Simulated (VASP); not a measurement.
# AlP in VASP: single point with PBE+D3(BJ)

Aim: the single point of AlP with PBE+D3(BJ).

Program: VASP 6.6.1. These are calculated values, not measurements. Logs are shortened: lines on timing, memory, paths and dates and some standing lists are left out, and cuts for length are marked.

## Step 1: The cell of the first run

The cell holds a slab with vacuum, 4 atoms: a = 3.926 Å, b = 3.926 Å, c = 17.518 Å, α = 90.00°, β = 90.00°, γ = 120.00°.

## Step 2: Single point, PBE+D3(BJ) (layers slid over each other, then relaxed in part)

INCAR

```
PREC = Accurate ; ENCUT = 400
EDIFF = 1E-6 ; ISMEAR = 0
SIGMA = 0.05 ; LREAL = F
LASPH = T ; NELM = 120
ALGO = Normal ; ISIF = 2
LWAVE = F ; LCHARG = T
LDIPOL = T ; IDIPOL = 3
DIPOL = 0.5 0.5 0.380 ; GGA = PE
IVDW = 12 ; LELF = T
LVHAR = T ; LVACPOTAV = T
NBANDS = 16 ; GGA_COMPAT = F
NELMDL = -8
```

KPOINTS

```
regular mesh
0
Gamma
  9 9 1
```

POSCAR

```
AlP
1.0
    3.9263056458      0.0000000000      0.0000000000
   -1.9631528229      3.4002804323      0.0000000000
    0.0000000000      0.0000000000     17.5175017991
Al P
2 2
Direct
    0.3333333333      0.6666666667      0.2685777528
    0.3333333333      0.8333333333      0.4908598761
    0.6666666667      0.3333333333      0.2568859448
    0.6666666667      0.5000000000      0.5025636230
```

Potentials or basis: VASP PAW PBE potentials, release 64 (Al, P).

Launch:

```console
> cat potpaw_PBE.64/Al/POTCAR potpaw_PBE.64/P/POTCAR > POTCAR
> mpirun -np 1 vasp_std > vasp.out
```

OUTCAR:

```text
PREC = Accurate
   ENCUT = 400
   EDIFF = 1E-6
   ISMEAR = 0
   LREAL = F
   LASPH = T
   NELM = 120
   ISIF = 2
   GGA = PE
   IVDW = 12
   NELMDL = -8
 IVDW          = 12

 ion  position               nearest neighbor table
   1  0.333  0.667  0.269-   3 2.28   3 2.28   3 2.28
   2  0.333  0.833  0.491-   4 2.28   4 2.28   4 2.28
   3  0.667  0.333  0.257-   1 2.28   1 2.28   1 2.28
   4  0.667  0.500  0.503-   2 2.28   2 2.28   2 2.28

  LATTYP: Found a hexagonal cell.
 ALAT       =     3.9263056458
 C/A-ratio  =     4.4615736469

  Lattice vectors:

 A1 = (   3.9263056458,   0.0000000000,   0.0000000000)
 A2 = (  -1.9631528229,   3.4002804323,   0.0000000000)
 A3 = (   0.0000000000,   0.0000000000,  17.5175017991)

Analysis of symmetry for initial positions (statically):
=====================================================================
 Subroutine PRICEL returns:
 Original cell was already a primitive cell.

 Routine SETGRP: Setting up the symmetry group for a
 hexagonal supercell.

 Subroutine GETGRP returns: Found  1 space group operations
 (whereof  1 operations were pure point group operations)
 out of a pool of 24 trial point group operations.

The static configuration has the point symmetry C_1 .

Analysis of symmetry for dynamics (positions and initial velocities):
=====================================================================
 Subroutine PRICEL returns:
 Original cell was already a primitive cell.

 Routine SETGRP: Setting up the symmetry group for a
 hexagonal supercell.

 Subroutine GETGRP returns: Found  1 space group operations
 (whereof  1 operations were pure point group operations)
 out of a pool of 24 trial point group operations.

The dynamic configuration has the point symmetry C_1 .

 Subroutine INISYM returns: Found  1 space group operations
 (whereof  1 operations are pure point group operations),
 and found     1 'primitive' translations

----------------------------------------------------------------------------------------

                                     Primitive cell

  volume of cell :     233.8681

  direct lattice vectors                    reciprocal lattice vectors
     3.926305646  0.000000000  0.000000000     0.254692347  0.147046695  0.000000000
    -1.963152823  3.400280432  0.000000000     0.000000000  0.294093390  0.000000000
     0.000000000  0.000000000 17.517501799     0.000000000  0.000000000  0.057085766

  length of vectors
     3.926305646  3.926305646 17.517501799     0.294093390  0.294093390  0.057085766

  position of ions in fractional coordinates (direct lattice)
     0.333333333  0.666666667  0.268577753
     0.333333333  0.833333333  0.490859876
     0.666666667  0.333333333  0.256885945
     0.666666667  0.500000000  0.502563623

  ion indices of the primitive-cell ions
   primitive index   ion index
                 1           1
                 2           2
                 3           3
                 4           4

----------------------------------------------------------------------------------------

 KPOINTS: regular mesh

Automatic generation of k-mesh.
 Grid dimensions read from file:
 generate k-points for:    9    9    1

 Generating k-lattice:

  Cartesian coordinates                     Fractional coordinates (reciprocal lattice)
     0.028299150  0.016338522  0.000000000     0.111111111  0.000000000  0.000000000
     0.000000000  0.032677043  0.000000000     0.000000000  0.111111111  0.000000000
     0.000000000  0.000000000  0.057085766     0.000000000  0.000000000  1.000000000

  Length of vectors
     0.032677043  0.032677043  0.057085766

  Shift w.r.t. Gamma in fractional coordinates (k-lattice)
     0.000000000  0.000000000  0.000000000

 Subroutine IBZKPT returns following result:
 ===========================================

 Found     41 irreducible k-points:

 Following reciprocal coordinates:
            Coordinates               Weight
  0.000000  0.000000  0.000000      1.000000
  0.111111 -0.000000  0.000000      2.000000
  0.000000  0.111111  0.000000      2.000000
 -0.111111  0.111111  0.000000      2.000000
  0.222222 -0.000000  0.000000      2.000000
  0.000000  0.222222  0.000000      2.000000
[... 16 lines left out ...]
  0.333333  0.111111  0.000000      2.000000
 -0.111111  0.444444  0.000000      2.000000
 [... further k-points ...]
   k-points           NKPTS =     41   k-points in BZ     NKDIM =     41   number of bands    NBANDS=     16
   number of dos      NEDOS =    301   number of ions     NIONS =      4
   total plane-waves  NPLWV =  94080
   dimension x,y,z NGX =    28 NGY =   28 NGZ =  120
   dimension x,y,z NGXF=    56 NGYF=   56 NGZF=  240
   ions per type =               2   2
   NGX,Y,Z   is equivalent  to a cutoff of  11.86, 11.86, 11.39 a.u.
   NGXF,Y,Z  is equivalent  to a cutoff of  23.71, 23.71, 22.78 a.u.
 SYSTEM =  unknown system
   PREC   = accura    normal or accurate (medium, high low for compatibility)
   ISTART =      0    job   : 0-new  1-cont  2-samecut
   ICHARG =      2    charge: 1-file 2-atom 10-const
   ISPIN  =      1    spin polarized calculation?
   LNONCOLLINEAR =      F non collinear calculations
   LSORBIT =      F    spin-orbit coupling
   LASPH  =      T    aspherical Exc in radial PAW
   ENCUT  =  400.0 eV  29.40 Ry    5.42 a.u.   6.40  6.40 28.57*2*pi/ulx,y,z
   NELM   =    120;   NELMIN=  2; NELMDL= -8     # of ELM steps
   EDIFF  = 0.1E-05   stopping-criterion for ELM
   LREAL  =      F    real-space projection
   EDIFFG = 0.1E-04   stopping-criterion for IOM
   NSW    =      0    number of steps for IOM
   IBRION =     -1    ionic relax: 0-MD 1-quasi-New 2-CG
   NFREE  =      0    steps in history (QN), initial steepest desc. (CG)
   ISIF   =      2    stress and relaxation
   ISYM   =      2    0-nonsym 1-usesym 2-fastsym
   POTIM  = 0.5000    time-step for ionic-motion
   TEBEG  =    0.0;   TEEND  =   0.0 temperature during run
   PSTRESS=    0.0 pullay stress
   NELECT =      16.0000    total number of electrons
   NUPDOWN=      -1.0000    fix difference up-down
   EMIN   =  10.00;   EMAX   =-10.00  energy-range for DOS
   EFERMI =   0.00;   METHOD = LEGACY
   ISMEAR =     0;   SIGMA  =   0.05  broadening in eV -4-tet -1-fermi 0-gaus
   EFERMI_NEDOS =   21; number of points for ismear=-14 and -15
   IALGO  =     38    algorithm
   IMIX   =      4    mixing-type and parameters
     AMIX     =   0.40;   BMIX     =  1.00
     AMIX_MAG =   1.60;   BMIX_MAG =  1.00
  volume/ion in A,a.u.               =      58.47       394.55
  Fermi-wavevector in a.u.,A,eV,Ry     =   0.669563  1.265290  6.099682  0.448314
  Thomas-Fermi vector in A             =   1.744815
   LORBIT       =      0    0 simple, 1 ext, 2 COOP (PROOUT), +10 PAW based schemes
   GGA     = PE    functional components
   LHFCALC =     F    Hartree Fock is set to
   AEXX    =    0.0000 exact exchange contribution
   IVDW    =    12    specifies the selected vdW correction
   LEPSILON=     F    determine dielectric tensor
   LRPA    =     F    only Hartree local field effects (RPA)
 non-spin polarized calculation
 Gauss-broadening in eV      SIGMA  =   0.05
  energy-cutoff  :      400.00
  volume of cell :      233.87
 maximum number of plane-waves:      4281
 NGX is ok and might be reduce to    28
   NGX = 13   NGY = 13   NGZ = 57

 dipolmoment           0.000000      0.000000     -0.000027 electrons x Angstroem

 number of electron      16.0000000 magnetization

 dipolmoment           0.000000      0.000000      0.000044 electrons x Angstroem

 Free energy of the ion-electron system (eV)
  ---------------------------------------------------
  ext. energy  EPLUGINS =         0.00000000
  ---------------------------------------------------
  free energy    TOTEN  =       -18.61824767 eV

  energy without entropy =      -18.61824767  energy(sigma->0) =      -18.61824767

 E-fermi :  -1.5234     XC(G=0):  -4.1898

 val. band max:       -1.7556833825   @ k =   0.3333   0.3333   0.0000
 cond. band min:      -0.2994547940   @ k =   0.4444   0.1111   0.0000
 fundamental gap:      1.4562285885
 Fermi energy:        -1.5233970174

 k-point     1 :       0.0000    0.0000    0.0000
  band No.  band energies     occupation
      1     -12.6511      2.00000
      2     -12.5238      2.00000
      3      -4.5482      2.00000
      4      -3.3786      2.00000
      5      -2.9100      2.00000
      6      -2.8974      2.00000
[... 8 lines left out ...]
     15       2.6860      0.00000
     16       3.2561      0.00000

 k-point     2 :       0.1111   -0.0000    0.0000
  band No.  band energies     occupation
      1     -12.5394      2.00000
      2     -12.4141      2.00000
      3      -4.4554      2.00000
      4      -3.6644      2.00000
      5      -3.6094      2.00000
      6      -3.2635      2.00000
[... 8 lines left out ...]
     15       3.0762      0.00000
     16       3.3924      0.00000

 k-point     3 :       0.0000    0.1111    0.0000
  band No.  band energies     occupation
      1     -12.5394      2.00000
      2     -12.4142      2.00000
      3      -4.4546      2.00000
      4      -3.6676      2.00000
      5      -3.6038      2.00000
      6      -3.2627      2.00000
[... 8 lines left out ...]
     15       3.1039      0.00000
     16       3.3709      0.00000

 k-point     4 :      -0.1111    0.1111    0.0000
  band No.  band energies     occupation
      1     -12.5394      2.00000
      2     -12.4142      2.00000
      3      -4.4546      2.00000
      4      -3.6676      2.00000
      5      -3.6037      2.00000
      6      -3.2628      2.00000
[... 8 lines left out ...]
     15       3.1039      0.00000
     16       3.3709      0.00000
[... 324 lines left out ...]
 k-point    22 :       0.3333   -0.1111    0.0000
  band No.  band energies     occupation
      1     -11.9355      2.00000
      2     -11.8242      2.00000
      3      -5.8936      2.00000
      4      -5.7104      2.00000
      5      -3.9325      2.00000
      6      -3.8523      2.00000
[... 8 lines left out ...]
     15       3.8589      0.00000
     16       4.3926      0.00000

 k-point    23 :       0.3333    0.1111    0.0000
  band No.  band energies     occupation
      1     -11.4941      2.00000
      2     -11.3975      2.00000
      3      -6.8890      2.00000
      4      -6.6915      2.00000
      5      -4.2863      2.00000
      6      -4.1949      2.00000
[... 8 lines left out ...]
     15       4.9795      0.00000
     16       5.2704      0.00000

 k-point    24 :      -0.1111    0.4444    0.0000
  band No.  band energies     occupation
      1     -11.4918      2.00000
      2     -11.4008      2.00000
      3      -6.8785      2.00000
      4      -6.6974      2.00000
      5      -4.2943      2.00000
      6      -4.1890      2.00000
[... 8 lines left out ...]
     15       5.0227      0.00000
     16       5.2862      0.00000

 [... further k-points ...]

------------------------ aborting loop because EDIFF is reached ----------------------------------------

 Edisp (eV)   -0.67321

 E8    (eV) :    -0.2864

  FORCE on cell =-STRESS in cart. coord.  units (eV):
  Direction    XX          YY          ZZ          XY          YZ          ZX
  --------------------------------------------------------------------------------------
  -------------------------------------------------------------------------------------
  Total      -0.66287    -0.61983    -0.01904    -0.03724     0.38361    -0.22149
  in kB      -4.54116    -4.24635    -0.13045    -0.25511     2.62803    -1.51739
  external pressure =       -2.97 kB  Pullay stress =        0.00 kB

 VOLUME and BASIS-vectors are now :
 -----------------------------------------------------------------------------
  energy-cutoff  :      400.00
  volume of cell :      233.87
      direct lattice vectors                 reciprocal lattice vectors
     3.926305646  0.000000000  0.000000000     0.254692347  0.147046695  0.000000000
    -1.963152823  3.400280432  0.000000000     0.000000000  0.294093390  0.000000000
     0.000000000  0.000000000 17.517501799     0.000000000  0.000000000  0.057085766

 POSITION                                       TOTAL-FORCE (eV/Angst)
 -----------------------------------------------------------------------------------
     -0.00000      2.26685      4.70481         0.007912      0.015096      0.001433
     -0.32719      2.83357      8.59864         0.017038     -0.000721     -0.001241
      1.96315      1.13343      4.50000         0.043132     -0.103414     -0.001613
      1.63596      1.70014      8.80366        -0.068082      0.089039      0.001421
 -----------------------------------------------------------------------------------
    total drift:                               -0.000076      0.000012     -0.000164

  FREE ENERGIE OF THE ION-ELECTRON SYSTEM (eV)
  ---------------------------------------------------
  free  energy   TOTEN  =       -19.2914581493 eV

  energy  without entropy=      -19.2914581493  energy(sigma->0) =      -19.29145815

 vacuum level on the upper side and lower side of the slab         3.622         3.621
```

It took 3.6 min on 1 thread of Intel Xeon (Emerald Rapids), shared host; peak memory 0.34 GiB.

Results:

```
Free energy                : -19.2915 eV
Largest force              : 0.112 eV/Å
Band gap on the k mesh     : 1.46 eV (least direct gap 1.49 eV)
Dispersion energy per atom : -0.168 eV
```

Forces on the atoms (eV/Å):
```
Al   0.008  0.015  0.001
Al   0.017 -0.001 -0.001
P    0.043 -0.103 -0.002
P   -0.068  0.089  0.001
```

Caveat: the cell differs from its parent crystal (layers slid over each other, then relaxed in part).
